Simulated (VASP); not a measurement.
# CsPPb (P1) in VASP: relaxation of cell and atoms with PBEsol

Aim: the relaxation of cell and atoms of CsPPb with PBEsol.

Program: VASP 6.6.1. These are calculated values, not measurements. Logs are shortened: lines on timing, memory, paths and dates and some standing lists are left out, and cuts for length are marked.

## (1) The cell of the first run

The typed cell holds 12 atoms: a = 8.517 Å, b = 4.319 Å, c = 13.170 Å, α = 89.89°, β = 91.00°, γ = 89.27°.

## (2) Relaxation of cell and atoms, PBEsol

Input file INCAR:

```
PREC = Accurate
ENCUT = 600
EDIFF = 1E-7
ISMEAR = -1
SIGMA = 0.05
LREAL = F
LASPH = T
NELM = 60
ALGO = Normal
ISIF = 3
LWAVE = F
LCHARG = F
GGA = PS
IBRION = 2
NSW = 100
EDIFFG = -0.01
LUSENCCL = F
```

Input file KPOINTS:

```
Automatic mesh
0
Gamma
  2 4 2
```

Input file POSCAR:

```
CsPPb
1.0
    8.5161595694      0.0537458471     -0.0736614184
    0.0278215689      4.3191266244      0.0044675282
   -0.1157018638      0.0135559788     13.1698966501
Cs P Pb
4 4 4
Direct
    0.2565636081      0.0053601660      0.6852409782
    0.0129118344      0.5040149769      0.3055327887
    0.7469990904     -0.0076506102      0.6820431894
    0.4985118322      0.4801240458      0.3102733911
   -0.0038411488      0.0155166500      0.8898409154
    0.2417391658      0.5070051787      0.1173625328
    0.4957619686      0.0060616654      0.8880599346
    0.7546693556      0.4921584628      0.1178880052
    0.2510994755      0.5056859016      0.9175537739
   -0.0075863436      0.0189016144      0.0784317376
    0.7412225968      0.5267498801      0.9130207638
    0.4955246853     -0.0182023247      0.0839659403
```

Potentials or basis: VASP PAW PBE potentials, release 64 (Cs_sv, P, Pb_d).

Command:

```console
> cat potpaw_PBE.64/Cs_sv/POTCAR potpaw_PBE.64/P/POTCAR potpaw_PBE.64/Pb_d/POTCAR > POTCAR
> mpirun -np 1 vasp_std > vasp.out
```

OUTCAR:

```text
PREC = Accurate
   ENCUT = 600
   EDIFF = 1E-7
   ISMEAR = -1
   LREAL = F
   LASPH = T
   NELM = 60
   ISIF = 3
   GGA = PS
   IBRION = 2
   NSW = 100
   EDIFFG = -0.01

 ion  position               nearest neighbor table
   1  0.257  0.005  0.685-
   2  0.013  0.504  0.306-
   3  0.747  0.992  0.682-  11 3.64
   4  0.499  0.480  0.310-
   5  0.996  0.016  0.890-  10 2.48  11 3.07   9 3.07   9 3.09  11 3.10
   6  0.242  0.507  0.117-   9 2.63  12 3.04  10 3.05  10 3.08  12 3.15
   7  0.496  0.006  0.888-  12 2.58  11 2.94   9 3.01   9 3.05  11 3.10
   8  0.755  0.492  0.118-  11 2.70  10 2.91  12 3.06  10 3.11  12 3.17
   9  0.251  0.506  0.918-   6 2.63   7 3.01   7 3.05   5 3.07   5 3.09  12 3.65  12 3.74  10 3.75
                            10 3.78
  10  0.992  0.019  0.078-   5 2.48   8 2.91   6 3.05   6 3.08   8 3.11  11 3.72  11 3.72   9 3.75
                             9 3.78
  11  0.741  0.527  0.913-   8 2.70   7 2.94   5 3.07   5 3.10   7 3.10   3 3.64  12 3.66  10 3.72
                            10 3.72  12 3.91
  12  0.496  0.982  0.084-   7 2.58   6 3.04   8 3.06   6 3.15   8 3.17   9 3.65  11 3.66   9 3.74
                            11 3.91

  LATTYP: Found a triclinic cell.
 ALAT       =     4.3192185400
 B/A-ratio  =     2.8263952541
 C/A-ratio  =     4.1616721335
 COS(alpha) =     0.0016538743
 COS(beta)  =     0.4760091229
 COS(gamma) =     0.7165048281

  Lattice vectors:

 A1 = (  -0.0278215689,  -4.3191266244,  -0.0044675282)
 A2 = (  -8.5718027072,  -8.6919990959,   0.0647263620)
 A3 = (   8.5762182954,  -8.5980633805, -13.2524931249)

Analysis of symmetry for initial positions (statically):
=====================================================================
 Subroutine PRICEL returns:
 Original cell was already a primitive cell.

 Routine SETGRP: Setting up the symmetry group for a
 triclinic supercell.

 Subroutine GETGRP returns: Found  1 space group operations
 (whereof  1 operations were pure point group operations)
 out of a pool of  2 trial point group operations.

The static configuration has the point symmetry C_1 .

Analysis of symmetry for dynamics (positions and initial velocities):
=====================================================================
 Subroutine PRICEL returns:
 Original cell was already a primitive cell.

 Routine SETGRP: Setting up the symmetry group for a
 triclinic supercell.

 Subroutine GETGRP returns: Found  1 space group operations
 (whereof  1 operations were pure point group operations)
 out of a pool of  2 trial point group operations.

The dynamic configuration has the point symmetry C_1 .

 Subroutine INISYM returns: Found  1 space group operations
 (whereof  1 operations are pure point group operations),
 and found     1 'primitive' translations

----------------------------------------------------------------------------------------

                                     Primitive cell

  volume of cell :     484.3630

  direct lattice vectors                    reciprocal lattice vectors
     8.516159569  0.053745847 -0.073661418     0.117437533 -0.000757540  0.001032507
     0.027821569  4.319126624  0.004467528    -0.001463419  0.231537976 -0.000251182
    -0.115701864  0.013555979 13.169896650     0.000657344 -0.000082780  0.075936600

  length of vectors
     8.516647723  4.319218540 13.170411856     0.117444515  0.231542737  0.075939491

  position of ions in fractional coordinates (direct lattice)
     0.256563608  0.005360166  0.685240978
     0.012911834  0.504014977  0.305532789
     0.746999090  0.992349390  0.682043189
     0.498511832  0.480124046  0.310273391
     0.996158851  0.015516650  0.889840915
     0.241739166  0.507005179  0.117362533
     0.495761969  0.006061665  0.888059935
     0.754669356  0.492158463  0.117888005
     0.251099475  0.505685902  0.917553774
     0.992413656  0.018901614  0.078431738
     0.741222597  0.526749880  0.913020764
     0.495524685  0.981797675  0.083965940

  ion indices of the primitive-cell ions
   primitive index   ion index
                 1           1
                 2           2
                 3           3
                 4           4
                 5           5
                 6           6
                 7           7
                 8           8
                 9           9
                10          10
                11          11
                12          12

----------------------------------------------------------------------------------------

 KPOINTS: Automatic mesh

Automatic generation of k-mesh.
 Grid dimensions read from file:
 generate k-points for:    2    4    2

 Generating k-lattice:

  Cartesian coordinates                     Fractional coordinates (reciprocal lattice)
     0.058718767 -0.000378770  0.000516254     0.500000000  0.000000000  0.000000000
    -0.000365855  0.057884494 -0.000062796     0.000000000  0.250000000  0.000000000
     0.000328672 -0.000041390  0.037968300    -0.000000000  0.000000000  0.500000000

  Length of vectors
     0.058722257  0.057885684  0.037969745

  Shift w.r.t. Gamma in fractional coordinates (k-lattice)
     0.000000000  0.000000000  0.000000000

 Subroutine IBZKPT returns following result:
 ===========================================

 Found     12 irreducible k-points:

 Following reciprocal coordinates:
            Coordinates               Weight
  0.000000  0.000000  0.000000      1.000000
  0.500000  0.000000  0.000000      1.000000
  0.000000  0.250000  0.000000      2.000000
  0.500000  0.250000  0.000000      2.000000
  0.000000  0.500000  0.000000      1.000000
  0.500000  0.500000  0.000000      1.000000
  0.000000  0.000000  0.500000      1.000000
  0.500000  0.000000  0.500000      1.000000
  0.000000  0.250000  0.500000      2.000000
  0.500000  0.250000  0.500000      2.000000
  0.000000  0.500000  0.500000      1.000000
  0.500000  0.500000  0.500000      1.000000
   k-points           NKPTS =     12   k-points in BZ     NKDIM =     12   number of bands    NBANDS=     67
   number of dos      NEDOS =    301   number of ions     NIONS =     12
   total plane-waves  NPLWV = 272160
   dimension x,y,z NGX =    70 NGY =   36 NGZ =  108
   dimension x,y,z NGXF=   140 NGYF=   72 NGZF=  216
   ions per type =               4   4   4
   NGX,Y,Z   is equivalent  to a cutoff of  13.66, 13.86, 13.63 a.u.
   NGXF,Y,Z  is equivalent  to a cutoff of  27.33, 27.71, 27.26 a.u.
 SYSTEM =  unknown system
   PREC   = accura    normal or accurate (medium, high low for compatibility)
   ISTART =      0    job   : 0-new  1-cont  2-samecut
   ICHARG =      2    charge: 1-file 2-atom 10-const
   ISPIN  =      1    spin polarized calculation?
   LNONCOLLINEAR =      F non collinear calculations
   LSORBIT =      F    spin-orbit coupling
   LASPH  =      T    aspherical Exc in radial PAW
   ENCUT  =  600.0 eV  44.10 Ry    6.64 a.u.  17.01  8.63 26.30*2*pi/ulx,y,z
   NELM   =     60;   NELMIN=  2; NELMDL= -5     # of ELM steps
   EDIFF  = 0.1E-06   stopping-criterion for ELM
   LREAL  =      F    real-space projection
   EDIFFG = -.1E-01   stopping-criterion for IOM
   NSW    =    100    number of steps for IOM
   IBRION =      2    ionic relax: 0-MD 1-quasi-New 2-CG
   NFREE  =      1    steps in history (QN), initial steepest desc. (CG)
   ISIF   =      3    stress and relaxation
   ISYM   =      2    0-nonsym 1-usesym 2-fastsym
   POTIM  = 0.5000    time-step for ionic-motion
   TEBEG  =    0.0;   TEEND  =   0.0 temperature during run
   PSTRESS=    0.0 pullay stress
   NELECT =     112.0000    total number of electrons
   NUPDOWN=      -1.0000    fix difference up-down
   EMIN   =  10.00;   EMAX   =-10.00  energy-range for DOS
   EFERMI =   0.00;   METHOD = LEGACY
   ISMEAR =    -1;   SIGMA  =   0.05  broadening in eV -4-tet -1-fermi 0-gaus
   EFERMI_NEDOS =   21; number of points for ismear=-14 and -15
   IALGO  =     38    algorithm
   IMIX   =      4    mixing-type and parameters
     AMIX     =   0.40;   BMIX     =  1.00
     AMIX_MAG =   1.60;   BMIX_MAG =  1.00
  volume/ion in A,a.u.               =      40.36       272.39
  Fermi-wavevector in a.u.,A,eV,Ry     =   1.004825  1.898844 13.737445  1.009674
  Thomas-Fermi vector in A             =   2.137466
   LORBIT       =      0    0 simple, 1 ext, 2 COOP (PROOUT), +10 PAW based schemes
   GGA     = PS    functional components
   LHFCALC =     F    Hartree Fock is set to
   AEXX    =    0.0000 exact exchange contribution
   IVDW    =     0    specifies the selected vdW correction
   LEPSILON=     F    determine dielectric tensor
   LRPA    =     F    only Hartree local field effects (RPA)
 conjugate gradient relaxation of ions
 non-spin polarized calculation
  energy-cutoff  :      600.00
  volume of cell :      484.36
 maximum number of plane-waves:     16208
 NGX is ok and might be reduce to    70
   NGX = 35   NGY = 17   NGZ = 53

--------------------------------------- Ionic step        1  -------------------------------------------

 number of electron     111.9999995 magnetization

 Free energy of the ion-electron system (eV)
  ---------------------------------------------------
  ext. energy  EPLUGINS =         0.00000000
  ---------------------------------------------------
  free energy    TOTEN  =       -43.29481360 eV

  energy without entropy =      -43.23880500  energy(sigma->0) =      -43.26680930

------------------------ aborting loop because EDIFF is reached ----------------------------------------

  FORCE on cell =-STRESS in cart. coord.  units (eV):
  Direction    XX          YY          ZZ          XY          YZ          ZX
  --------------------------------------------------------------------------------------
  -------------------------------------------------------------------------------------
  Total       -0.4660113      0.6327978      3.5579537     -0.6327376      0.2434564      0.4316030
  in kB       -1.5414737      2.0931707     11.7690107     -2.0929714      0.8053057      1.4276577
  external PRESSURE =       4.1069026 kB  Pullay stress =       0.0000000 kB
[... 119 lines left out ...]
  FREE ENERGIE OF THE ION-ELECTRON SYSTEM (eV)
  ---------------------------------------------------
  free  energy   TOTEN  =       -43.4241901136 eV

  energy  without entropy=      -43.3704936247  energy(sigma->0) =      -43.39734187

[... ionic steps 4 to 29 ...]

--------------------------------------- Ionic step       30  -------------------------------------------

 number of electron     111.9999999 magnetization

------------------------ aborting loop because EDIFF is reached ----------------------------------------
[... 87 lines left out ...]
--------------------------------------- Ionic step       32  -------------------------------------------

 number of electron     112.0000000 magnetization

 Free energy of the ion-electron system (eV)
  ---------------------------------------------------
  ext. energy  EPLUGINS =         0.00000000
  ---------------------------------------------------
  free energy    TOTEN  =       -43.53940663 eV

  energy without entropy =      -43.50527979  energy(sigma->0) =      -43.52234321

 E-fermi :   3.5370     XC(G=0):  -8.1479

 val. band max:        3.4623719452   @ k =   0.0000   0.2500   0.5000
 cond. band min:       3.5606239535   @ k =   0.0000   0.0000   0.0000
 fundamental gap:      0.0982520083
 Fermi energy:         3.5369581505

 k-point     1 :       0.0000    0.0000    0.0000
  band No.  band energies     occupation
      1     -19.6696      2.00000
      2     -19.6671      2.00000
      3     -19.6018      2.00000
      4     -19.6011      2.00000
      5     -13.2793      2.00000
      6     -13.1912      2.00000
[... 868 lines left out ...]
  FREE ENERGIE OF THE ION-ELECTRON SYSTEM (eV)
  ---------------------------------------------------
  free  energy   TOTEN  =       -43.5394066280 eV

  energy  without entropy=      -43.5052797910  energy(sigma->0) =      -43.52234321

 reached required accuracy - stopping structural energy minimisation
```

Run time: 40 min. Hardware: 1 × NVIDIA H100 80GB with 1 thread of AMD EPYC 7R13 (Zen 3), shared host; peak memory 1.8 GiB.

What came out:

| Property | Result |
| --- | --- |
| Free energy | -43.5394 eV |
| Relaxed volume | 39.86 Å³/atom |
| Relaxed cell | a = 8.318 Å, b = 4.377 Å, c = 13.137 Å, α = 89.72°, β = 90.23°, γ = 89.80° |
| Space group after relaxing (to 0.1 Å) | P2_1 (No. 4) |
| Energy gained by relaxing | 20.4 meV/atom |
| Ionic steps | 32 |
| Pressure after relaxing | 0.0 GPa |
| Largest force after relaxing | 0.010 eV/Å |
| Band gap on the k mesh | zero (bands 56 and 57 overlap by 0.63 eV) |

Forces in eV/Å, atoms in the order of the input:
```
Cs   0.000 -0.006 -0.003
Cs   0.001 -0.007 -0.001
Cs   0.001 -0.006  0.003
Cs  -0.001 -0.002 -0.003
P    0.004  0.008 -0.005
P    0.003  0.004  0.007
P    0.003  0.005 -0.007
P    0.001  0.009  0.001
Pb   0.001 -0.005  0.001
Pb  -0.005  0.004  0.004
Pb  -0.009 -0.001  0.000
Pb   0.000 -0.002  0.003
```

The path:
```tsv
step	energy change (eV)	largest force (eV/Å)	pressure (GPa)	volume (Å³)
1	0.0000	1.2165	0.41	484.36
2	-0.1275	0.3723	-0.37	491.61
3	-0.1294	0.3759	-0.47	492.68
4	-0.1798	0.2332	-0.12	485.87
5	-0.1947	0.2710	0.21	479.99
6	-0.2176	0.2028	0.08	481.55
7	-0.2280	0.1394	-0.06	483.42
8	-0.2343	0.0865	0.01	482.15
9	-0.2357	0.1430	0.07	481.21
10	-0.2387	0.0811	-0.06	482.28
11	-0.2387	0.0788	-0.05	482.24
12	-0.2406	0.0374	0.00	481.13
13	-0.2409	0.0431	0.03	480.51
14	-0.2418	0.0310	0.00	480.95
15	-0.2422	0.0257	-0.04	481.45
16	-0.2428	0.0252	0.03	480.27
17	-0.2428	0.0261	0.03	480.24
18	-0.2432	0.0240	0.00	480.24
19	-0.2432	0.0265	0.00	480.24
20	-0.2434	0.0162	0.00	480.20
21	-0.2435	0.0214	0.00	480.17
22	-0.2437	0.0193	-0.01	480.00
23	-0.2439	0.0260	-0.01	479.52
24	-0.2440	0.0137	0.01	479.00
25	-0.2440	0.0191	0.02	478.76
26	-0.2441	0.0197	-0.01	479.03
27	-0.2441	0.0173	-0.01	478.99
28	-0.2443	0.0108	0.00	478.82
29	-0.2443	0.0168	0.00	478.66
30	-0.2444	0.0104	0.00	478.64
31	-0.2445	0.0152	-0.01	478.61
32	-0.2446	0.0099	0.02	478.32
```

Final structure:
```
Cs P Pb
1.0
     8.31803    0.01383   -0.01726
     0.00765    4.37745    0.01035
    -0.02479    0.03357   13.13653
Cs P Pb
4 4 4
Direct
  0.24909 0.00788 0.68399
  0.00288 0.49881 0.31436
  0.74891 0.00661 0.68376
  0.50291 0.49531 0.31437
  0.00012 0.00966 0.88474
  0.25162 0.50644 0.11337
  0.50023 0.00983 0.88480
  0.75174 0.50612 0.11350
  0.24339 0.50071 0.91155
  0.99458 0.99713 0.08656
  0.74369 0.50010 0.91164
  0.49442 0.99714 0.08657
```

Levels at points of the mesh, in eV from the Fermi level:
| k point | band 53 | band 54 | band 55 | band 56 | band 57 | band 58 | band 59 | band 60 |
| --- | --- | --- | --- | --- | --- | --- | --- | --- |
| (0.00, 0.00, 0.00) | -0.84 | -0.84 | -0.51 | -0.23 | -0.23 | 0.02 | 0.71 | 0.71 |
| (0.50, 0.00, 0.00) | -0.97 | -0.97 | -0.41 | -0.41 | -0.14 | -0.14 | 0.53 | 0.53 |
| (0.00, 0.50, 0.00) | -0.63 | -0.63 | 0.22 | 0.22 | 0.62 | 0.63 | 0.71 | 0.72 |
| (0.50, 0.50, 0.00) | -1.26 | -1.25 | -1.25 | -1.25 | 1.00 | 1.00 | 1.03 | 1.04 |
| (0.00, 0.00, 0.50) | -0.84 | -0.84 | -0.54 | -0.22 | -0.22 | 0.52 | 1.08 | 1.08 |
| (0.50, 0.00, 0.50) | -0.97 | -0.97 | -0.44 | -0.44 | -0.40 | -0.40 | 1.21 | 1.21 |
| (0.00, 0.50, 0.50) | -0.63 | -0.63 | 0.23 | 0.23 | 0.78 | 0.79 | 0.89 | 0.91 |
| (0.50, 0.50, 0.50) | -1.29 | -1.29 | -1.28 | -1.28 | 1.11 | 1.12 | 1.15 | 1.15 |

Caveat: the k points lie up to 0.38 Å⁻¹ apart in the final cell, too coarse for converged energies and pressures of a metal; the PAW data sets were made with another functional, which shifts forces and pressure a little; spin-orbit coupling is left out, which moves the levels of the heavy elements.

The gap in the log of VASP goes by the Fermi energy; the results here count the filled bands.